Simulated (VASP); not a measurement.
Wanted: the native input for a VASP 6.6.1 run.

```
Task                   : single point
Functional             : LDA
Potentials or basis    : VASP PAW LDA potentials, release 64 (Co, B, Y_sv)
Cutoff                 : 520 eV
k mesh                 : 7 × 7 × 7
Occupations            : fermi-dirac, width 0.1086 eV
Spin                   : no spin polarisation
Dipole correction      : no
Further INCAR settings : ALGO = Normal; EDIFF = 1e-06; NBANDS = 26
```

The structure of YCo2B2 lies in POSCAR:

```
YCo2B2
1.0
   -1.8013437000      1.8013437000      4.7169623200
    1.8013437000     -1.8013437000      4.7169623200
    1.8013437000      1.8013437000     -4.7169623200
Co B Y
2 2 1
Direct
    0.7500000000      0.2500000000      0.5000000000
    0.2500000000      0.7500000000      0.5000000000
    0.3780000000      0.3780000000      0.0000000000
    0.6220000000      0.6220000000      0.0000000000
    0.0000000000      0.0000000000      0.0000000000
```

These files were run (other wordings do the same):

INCAR

```
PREC     = Accurate       # precision mode
ENCUT    = 520            # plane-wave cutoff, eV
EDIFF    = 1E-6           # SCF threshold, eV
ISMEAR   = -1             # smearing method
SIGMA    = 0.1086         # smearing width, eV
LREAL    = F              # projectors in reciprocal space
LASPH    = T              # aspherical terms in the spheres
NELM     = 100            # most SCF steps
ALGO     = Normal         # electronic algorithm
ISIF     = 2              # what is computed and relaxed
LWAVE    = F              # write WAVECAR
LCHARG   = F              # write CHGCAR
GGA      = CA             # functional
NBANDS   = 26             # bands
```

KPOINTS

```
Automatic mesh
0
Gamma
  7 7 7
```

Potentials or basis: VASP PAW LDA potentials, release 64 (Co, B, Y_sv).

The run is started by

```bash
$ cat potpaw_LDA.64/Co/POTCAR potpaw_LDA.64/B/POTCAR potpaw_LDA.64/Y_sv/POTCAR > POTCAR
$ mpirun -np 1 vasp_std > vasp.out
```

Results of the run:

```json
{"Pressure": "-23.7 GPa", "Largest force": "1.626 eV/Å", "Band gap on the k mesh": "zero (an odd number of electrons rules out a gap without spin polarisation)"}
```

Caveat: the cell stands under tension; the run has no spin polarisation; forces of over 1 eV/Å act on the atoms, so gaps and moduli don't describe the material at rest.

It took 81 s on 1 thread of Intel(R) Xeon(R) 6975P-C (Granite Rapids), on a shared host, peak memory 0.25 GiB.
